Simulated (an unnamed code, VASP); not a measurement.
## TiAl3: VASP beside the unnamed code

```xyz
4
Lattice="-1.8560 1.8560 4.3957 1.8560 -1.8560 4.3957 1.8560 1.8560 -4.3957" Properties=species:S:1:pos:R:3 pbc="T T T"
Ti    0.0000    0.0000    0.0000
Al    0.0000    0.0000    4.3957
Al    0.0000    1.8560    2.1978
Al    1.8560    0.0000    2.1978
```

Alike in both runs: task single point; functional LDA; k mesh 16 × 16 × 16; occupations gaussian, width 0.15 eV; no spin polarisation.

|  | VASP | unnamed code |
| --- | --- | --- |
| version | VASP 6.6.1 | unnamed code |
| potentials or method | VASP PAW LDA potentials, release 64 (Ti_sv, Al) | scalar-relativistic, plane waves, PAW |
| plane-wave cutoff (eV) | 520 | 520 |
| valence electrons in the cell | 21 | 21 |

The unnamed code gave:

```
gap on the k mesh at the Fermi level (eV)                     : none
pressure (GPa)                                                : 0.5
traceless stress, the component that is largest in VASP (GPa) : -7.35
```

Q: What did VASP give for the same quantities?

A: gap on the k mesh at the Fermi level (eV): none; pressure (GPa): 0.7; traceless stress, the component that is largest in VASP (GPa): -7.37.

The unnamed code warns that its potentials were made for another functional, while VASP's fit it. LDA's correlation is that of Perdew and Zunger in VASP and of Perdew and Wang (1992) in the unnamed code. A gap of «none» marks a metal or a gap that the smearing closes.

Time and hardware:

- unnamed code: 29 s of wall time on 2 threads of an Arm Neoverse N1, started by `dft run input.yaml --threads 2 --pin off --max-ram 4096MiB --backend cpu --events-out ev --progress --plain --runs-dir out`.

Each run was timed once on a shared host, so it is rough. A run may also have computed things that aren't shown. The unnamed code was a development build. These times show the scale of the cost.
